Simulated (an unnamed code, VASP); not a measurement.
## CdSe in VASP and in the unnamed code

File POSCAR:

```
CdSe
1.0
    0.0000000000      3.0678017004      3.0678017004
    3.0678017004      0.0000000000      3.0678017004
    3.0678017004      3.0678017004      0.0000000000
Cd Se
1 1
Direct
    0.0000000000      0.0000000000      0.0000000000
    0.7500000000      0.7500000000      0.7500000000
```

The input INCAR.step1:

```
ALGO = Normal ; EDIFF = 1E-5
ENCUT = 550 ; GGA = PE
GGA_COMPAT = False ; ISMEAR = 0
LASPH = True ; LCHARG = False
LREAL = False ; LWAVE = True
NBANDS = 16 ; NELM = 120
PREC = Accurate ; SIGMA = 0.01
```

File INCAR.step2:

```
ALGO = Normal ; EDIFF = 1E-6
ENCUT = 550 ; GGA_COMPAT = False
ISIF = 2 ; ISMEAR = 0
ISTART = 1 ; LASPH = True
LCHARG = False ; LMIXTAU = True
LREAL = False ; LWAVE = False
METAGGA = R2SCAN ; NBANDS = 16
NELM = 120 ; PREC = Accurate
SIGMA = 0.01
```

The input KPOINTS:

```
k-points
0
Gamma
  8 8 8
```

Input for the unnamed code:

```yaml
crystal:
  lattice:
    - [0.0, 3.0678017004, 3.0678017004]
    - [3.0678017004, 0.0, 3.0678017004]
    - [3.0678017004, 3.0678017004, 0.0]
  atoms:
    - { symbol: Cd, position: [0.0, 0.0, 0.0] }
    - { symbol: Se, position: [0.75, 0.75, 0.75] }
kpoints:
  mp_grid: { grid: [8, 8, 8] }
  band_path:
    path:
      - [0.0, 0.0, 0.0]
      - [-0.5, -0.5, 0.0]
      - [-0.375, -0.375, 0.25]
      - [-0.375, 0.0, 0.375]
      - [0.0, 0.0, 0.5]
      - [-0.5, -0.25, 0.25]
    npoints: 1
hamiltonian:
  xc: r2scan
scf:
  occupations: { method: fixed }
  n_extra_bands: 4
output:
  forces: true
  stress: true
  eigenvalues: true
```

Alike in both runs: task single point; functional r2SCAN; k mesh 8 × 8 × 8; no spin polarisation.

|  | VASP | unnamed code |
| --- | --- | --- |
| version | VASP 6.6.1 | unnamed code |
| potentials or method | VASP PAW PBE potentials, release 64 (Cd, Se) | plane waves, PAW |
| plane-wave cutoff (eV) | 550 | 500 |
| occupations | gaussian, width 0.01 eV | fixed |
| valence electrons in the cell | 18 | 36 |

VASP gave:

```
gap on the k mesh at the Fermi level (eV) : 1.03
pressure (GPa)                            : 0.2
```

**Question.** Which values does the unnamed code return?

**Answer.** gap on the k mesh at the Fermi level (eV): 1.04; pressure (GPa): -0.1.

VASP's potentials were made for PBE, not for r2SCAN. VASP's potentials hold 18 valence electrons a cell and the unnamed code's 36, so a difference there can come from the potentials and not from the codes.

Cost of the runs:

- unnamed code: 3 s of wall time on 4 threads of an Arm Neoverse V1, started by `dft run input.yaml --threads 4 --pin off --max-ram 4608MiB --backend cpu --events-out ev --progress --plain --runs-dir out`.

Each run was timed once on a shared host, so it is rough. A run may also have computed things that aren't shown. The unnamed code was a development build.
